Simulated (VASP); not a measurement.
# CoSi2 in VASP: relaxation of the atoms with PBE+D3(BJ)

Aim: the relaxation of the atoms of CoSi2 with PBE+D3(BJ).

Program: VASP 6.6.1. These are calculated values, not measurements. Logs are shortened: lines on timing, memory, paths and dates and some standing lists are left out, and cuts for length are marked.

### Step 1. The cell of the first run

The cell holds a slab with vacuum, 24 atoms: a = 7.501 Å, b = 7.501 Å, c = 20.594 Å, α = 90.00°, β = 90.00°, γ = 120.00°.

### Step 2. Relaxation of the atoms, PBE+D3(BJ)

File INCAR:

```
  ALGO = Fast
  DIPOL = 0.5 0.5 0.500
  EDIFF = 1E-6
  EDIFFG = -0.03
  ENCUT = 520
  GGA = PE
  IBRION = 2
  IDIPOL = 3
  ISIF = 2
  ISMEAR = 0
  IVDW = 12
  KPAR = 2
  LASPH = T
  LCHARG = F
  LDIPOL = T
  LREAL = Auto
  LWAVE = F
  NCORE = 2
  NELM = 100
  NSW = 90
  PREC = Accurate
  SIGMA = 0.1
```

File KPOINTS:

```
k-points
0
Gamma
  3 3 1
```

File POSCAR:

```
CoSi2
1.0
    7.5013146777      0.0000000000      0.0000000000
   -3.7506573389      6.4963290727      0.0000000000
    0.0000000000      0.0000000000     20.5935983401
Si Co
16 8
Selective dynamics
Direct
    0.5000000000      0.5000000000      0.3884702356  F F F
    0.5000000000      0.0000000000      0.3884702356  F F F
    0.0000000000      0.5000000000      0.3884702356  F F F
    0.0000000000      0.0000000000      0.3884702356  F F F
    0.6666666667      0.3333333333      0.4628234119  F F F
    0.6666666667      0.8333333333      0.4628234119  F F F
    0.1666666667      0.3333333333      0.4628234119  F F F
    0.1666666667      0.8333333333      0.4628234119  F F F
    0.8333333333      0.6666666667      0.5371765881  T T T
    0.8333333333      0.1666666667      0.5371765881  T T T
    0.3333333333      0.6666666667      0.5371765881  T T T
    0.3333333333      0.1666666667      0.5371765881  T T T
    0.0000000000      0.5000000000      0.6115297644  T T T
    0.0000000000      0.0000000000      0.6115297644  T T T
    0.5000000000      0.5000000000      0.6115297644  T T T
    0.5000000000      0.0000000000      0.6115297644  T T T
    0.3333333333      0.1666666667      0.4256468238  F F F
    0.3333333333      0.6666666667      0.4256468238  F F F
    0.8333333333      0.1666666667      0.4256468238  F F F
    0.8333333333      0.6666666667      0.4256468238  F F F
    0.6666666667      0.3333333333      0.5743531762  T T T
    0.6666666667      0.8333333333      0.5743531762  T T T
    0.1666666667      0.3333333333      0.5743531762  T T T
    0.1666666667      0.8333333333      0.5743531762  T T T
```

Potentials or basis: VASP PAW PBE potentials, release 64 (Si, Co).

Started as:

```
> cat potpaw_PBE.64/Si/POTCAR potpaw_PBE.64/Co/POTCAR > POTCAR
> mpirun -np 4 vasp_std > vasp.out
```

OUTCAR:

```text
EDIFF = 1E-6
   EDIFFG = -0.03
   ENCUT = 520
   GGA = PE
   IBRION = 2
   ISIF = 2
   ISMEAR = 0
   IVDW = 12
   LASPH = T
   LREAL = Auto
   NELM = 100
   NSW = 90
   PREC = Accurate
 IVDW          = 12

 ion  position               nearest neighbor table
   1  0.500  0.500  0.388-  20 2.30  17 2.30  18 2.30   7 2.65   6 2.65   5 2.65
   2  0.500  0.000  0.388-  19 2.30  18 2.30  17 2.30   8 2.65   5 2.65   6 2.65
   3  0.000  0.500  0.388-  18 2.30  19 2.30  20 2.30   5 2.65   8 2.65   7 2.65
   4  0.000  0.000  0.388-  17 2.30  20 2.30  19 2.30   6 2.65   7 2.65   8 2.65
   5  0.667  0.333  0.463-  21 2.30  19 2.30  17 2.30  20 2.30  10 2.65  12 2.65   9 2.65   3 2.65
                             2 2.65   1 2.65
   6  0.667  0.833  0.463-  22 2.30  20 2.30  18 2.30  19 2.30   9 2.65  11 2.65  10 2.65   4 2.65
                             1 2.65   2 2.65
   7  0.167  0.333  0.463-  23 2.30  17 2.30  19 2.30  18 2.30  12 2.65  10 2.65  11 2.65   1 2.65
                             4 2.65   3 2.65
   8  0.167  0.833  0.463-  24 2.30  18 2.30  20 2.30  17 2.30  11 2.65   9 2.65  12 2.65   2 2.65
                             3 2.65   4 2.65
   9  0.833  0.667  0.537-  20 2.30  22 2.30  24 2.30  21 2.30   6 2.65   8 2.65   5 2.65  15 2.65
                            14 2.65  13 2.65
  10  0.833  0.167  0.537-  19 2.30  21 2.30  23 2.30  22 2.30   5 2.65   7 2.65   6 2.65  16 2.65
                            13 2.65  14 2.65
  11  0.333  0.667  0.537-  18 2.30  24 2.30  22 2.30  23 2.30   8 2.65   6 2.65   7 2.65  13 2.65
[... 22 lines left out ...]
 A1 = (   7.5013146777,   0.0000000000,   0.0000000000)
 A2 = (  -3.7506573389,   6.4963290727,   0.0000000000)
 A3 = (   0.0000000000,   0.0000000000,  20.5935983401)

Analysis of symmetry for initial positions (statically):
=====================================================================
 Subroutine PRICEL returns following result:

  LATTYP: Found a hexagonal cell.
 ALAT       =     3.7506573389
 C/A-ratio  =     5.4906637636
[... 12 lines left out ...]
 Subroutine GETGRP returns: Found 12 space group operations
 (whereof 12 operations were pure point group operations)
 out of a pool of 24 trial point group operations.

The static configuration has the point symmetry D_3d.

Analysis of symmetry for dynamics (positions and initial velocities):
=====================================================================
 Subroutine PRICEL returns following result:

  LATTYP: Found a hexagonal cell.
 ALAT       =     3.7506573389
 C/A-ratio  =     5.4906637636
[... 12 lines left out ...]
 Subroutine GETGRP returns: Found 12 space group operations
 (whereof 12 operations were pure point group operations)
 out of a pool of 24 trial point group operations.

The dynamic configuration has the point symmetry D_3d.

[... 152 lines left out ...]
 number of electron     136.0000008 magnetization

 Free energy of the ion-electron system (eV)
  ---------------------------------------------------
  ext. energy  EPLUGINS =         0.00000000
  ---------------------------------------------------
  free energy    TOTEN  =      -145.57957476 eV

  energy without entropy =     -145.52554046  energy(sigma->0) =     -145.55255761

------------------------ aborting loop because EDIFF is reached ----------------------------------------

 Edisp (eV)   -7.13268

 E8    (eV) :    -3.1579
[... 47 lines left out ...]
  FREE ENERGIE OF THE ION-ELECTRON SYSTEM (eV)
  ---------------------------------------------------
  free  energy   TOTEN  =      -152.7122505501 eV

  energy  without entropy=     -152.6582162527  energy(sigma->0) =     -152.68523340

 dipolmoment           0.000000      0.000000     -0.000001 electrons x Angstroem

--------------------------------------- Ionic step        2  -------------------------------------------

 number of electron     136.0000006 magnetization

------------------------ aborting loop because EDIFF is reached ----------------------------------------
[... 121 lines left out ...]
 number of electron     135.9999996 magnetization

------------------------ aborting loop because EDIFF is reached ----------------------------------------

 vacuum level on the upper side and lower side of the slab       (xc-potential included)        -0.052        -0.167

 Edisp (eV)   -7.13520

 E8    (eV) :    -3.1587

  FORCE on cell =-STRESS in cart. coord.  units (eV):
  Direction    XX          YY          ZZ          XY          YZ          ZX
  --------------------------------------------------------------------------------------
  -------------------------------------------------------------------------------------
  Total      -9.18669    -9.18669    -0.99782     0.00000     0.00000     0.00000
  in kB     -14.66669   -14.66669    -1.59303     0.00000     0.00000     0.00000
  external pressure =      -10.31 kB  Pullay stress =        0.00 kB
[... 107 lines left out ...]
--------------------------------------- Ionic step        6  -------------------------------------------

 number of electron     135.9999998 magnetization

 dipolmoment           0.000000      0.000000      0.028710 electrons x Angstroem

 Free energy of the ion-electron system (eV)
  ---------------------------------------------------
  ext. energy  EPLUGINS =         0.00000000
  ---------------------------------------------------
  free energy    TOTEN  =      -145.65509131 eV

  energy without entropy =     -145.60917288  energy(sigma->0) =     -145.63213209

 E-fermi :  -0.3789     XC(G=0):  -4.4720

 val. band max:       -0.5580242019   @ k =   0.3333   0.0000   0.0000
 cond. band min:      -0.3767002439   @ k =   0.3333   0.3333   0.0000
 fundamental gap:      0.1813239580
 Fermi energy:        -0.3789248075

 k-point     1 :       0.0000    0.0000    0.0000
  band No.  band energies     occupation
      1     -12.9349      2.00000
      2     -10.9002      2.00000
      3      -9.9947      2.00000
      4      -9.9947      2.00000
      5      -9.9947      2.00000
      6      -9.4590      2.00000
[... 238 lines left out ...]
     79       2.3150      0.00000
     80       2.3150      0.00000
 [bands above 80 left out]

------------------------ aborting loop because EDIFF is reached ----------------------------------------

 vacuum level on the upper side and lower side of the slab       (xc-potential included)         0.045        -0.059

 Edisp (eV)   -7.13869

 E8    (eV) :    -3.1604

  FORCE on cell =-STRESS in cart. coord.  units (eV):
  Direction    XX          YY          ZZ          XY          YZ          ZX
  --------------------------------------------------------------------------------------
  -------------------------------------------------------------------------------------
  Total      -9.17508    -9.17508    -0.28501     0.00000     0.00000     0.00000
  in kB     -14.64816   -14.64816    -0.45502     0.00000     0.00000     0.00000
  external pressure =       -9.92 kB  Pullay stress =        0.00 kB
[... 39 lines left out ...]
  FREE ENERGIE OF THE ION-ELECTRON SYSTEM (eV)
  ---------------------------------------------------
  free  energy   TOTEN  =      -152.7937788509 eV

  energy  without entropy=     -152.7478604192  energy(sigma->0) =     -152.77081964

 reached required accuracy - stopping structural energy minimisation

 vacuum level on the upper side and lower side of the slab         4.656         4.548
```

Wall time 12 min (4 MPI ranks of AMD EPYC 9755, shared host); peak memory 0.67 GiB.

Results:

```yaml
Free_energy: -152.7938 eV
Energy_gained_by_relaxing: 3.4 meV/atom
Ionic_steps: 6
Band_gap_on_the_k_mesh: 0.09 eV
Dispersion_energy_per_atom: -0.297 eV
```

Step by step:
| step | energy change (eV) | largest force on free atoms (eV/Å) | pressure (GPa) |
| --- | --- | --- | --- |
| 1 | 0.0000 | 0.6015 | -0.98 |
| 2 | -0.0731 | 0.1470 | -1.02 |
| 3 | -0.0798 | 0.0771 | -1.03 |
| 4 | -0.0798 | 0.0736 | -1.03 |
| 5 | -0.0811 | 0.0365 | -1.02 |
| 6 | -0.0815 | 0.0253 | -0.99 |

Final structure:
```
Si Co
1.0
     7.50131    0.00000    0.00000
    -3.75066    6.49633    0.00000
     0.00000    0.00000   20.59360
Si Co
16 8
Direct
  0.50000 0.50000 0.38847
  0.50000 0.00000 0.38847
  0.00000 0.50000 0.38847
  0.00000 0.00000 0.38847
  0.66667 0.33333 0.46282
  0.66667 0.83333 0.46282
  0.16667 0.33333 0.46282
  0.16667 0.83333 0.46282
  0.83333 0.66667 0.53572
  0.83333 0.16667 0.53572
  0.33333 0.66667 0.53572
  0.33333 0.16667 0.53572
  0.00000 0.50000 0.61035
  0.00000 0.00000 0.61035
  0.50000 0.50000 0.61035
  0.50000 0.00000 0.61035
  0.33333 0.16667 0.42565
  0.33333 0.66667 0.42565
  0.83333 0.16667 0.42565
  0.83333 0.66667 0.42565
  0.66667 0.33333 0.57619
  0.66667 0.83333 0.57619
  0.16667 0.33333 0.57619
  0.16667 0.83333 0.57619
```

Caveat: the smearing spreads over this small gap.

The gap in the log of VASP goes by the Fermi energy; the results here count the filled bands.